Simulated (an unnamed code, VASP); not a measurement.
One calculation of SnPb3O4, two programs

```
Sn Pb O
1.0
     5.66145    0.00000    0.00000
     0.00000    5.66145    0.00000
     0.00000    0.00000    5.37195
Sn Pb O
1 3 4
Direct
  0.00000 0.00000 0.79853
  0.00000 0.50000 0.22554
  0.50000 0.00000 0.22554
  0.50000 0.50000 0.77203
  0.75467 0.75467 0.99459
  0.24533 0.24533 0.99459
  0.75467 0.24533 0.99459
  0.24533 0.75467 0.99459
```

Alike in both runs: task relaxation of cell and atoms; functional PBE; k mesh 6 × 6 × 6; occupations gaussian, width 0.02 eV; no spin polarisation.

|  | VASP | unnamed code |
| --- | --- | --- |
| version | VASP 6.6.1 | unnamed code |
| potentials or method | VASP PAW PBE potentials, release 64 (Sn_d, Pb_d, O) | scalar-relativistic, plane waves, PAW |
| plane-wave cutoff (eV) | 600 | 420 |
| valence electrons in the cell | 80 | 80 |

|  | VASP | unnamed code | unnamed code less VASP |
| --- | --- | --- | --- |
| gap on the k mesh at the Fermi level, each at its own relaxed structure (eV) | 1.25 | 1.33 | +0.073 |
| relaxed volume (Å³/atom) | 21.55 | 21.83 | +0.281 |
| relaxed length of the cell vector where the two differ most in proportion (Å) | 5.381 | 5.457 | +0.0761 |

Spin-orbit coupling is off throughout.

Cost of the runs:

|  | VASP | unnamed code |
| --- | --- | --- |
| wall time | not given | 225 s |
| run on | 2 cores (one MPI rank each) | 1 thread |
| processor | AMD EPYC 9R45 (Zen 5) | Arm Neoverse V2 |
| launch command | `mpirun -np 2 vasp_std > vasp.out` | `dft run input.yaml --threads 1 --pin off --max-ram 2560MiB --backend cpu --events-out ev --progress --plain --runs-dir out` |

Each time is that of a single run on a host shared with other jobs, which can slow it. The unnamed code's time covers its whole relaxation, of 7 steps. The unnamed code was a development build. These times show the scale of the cost.
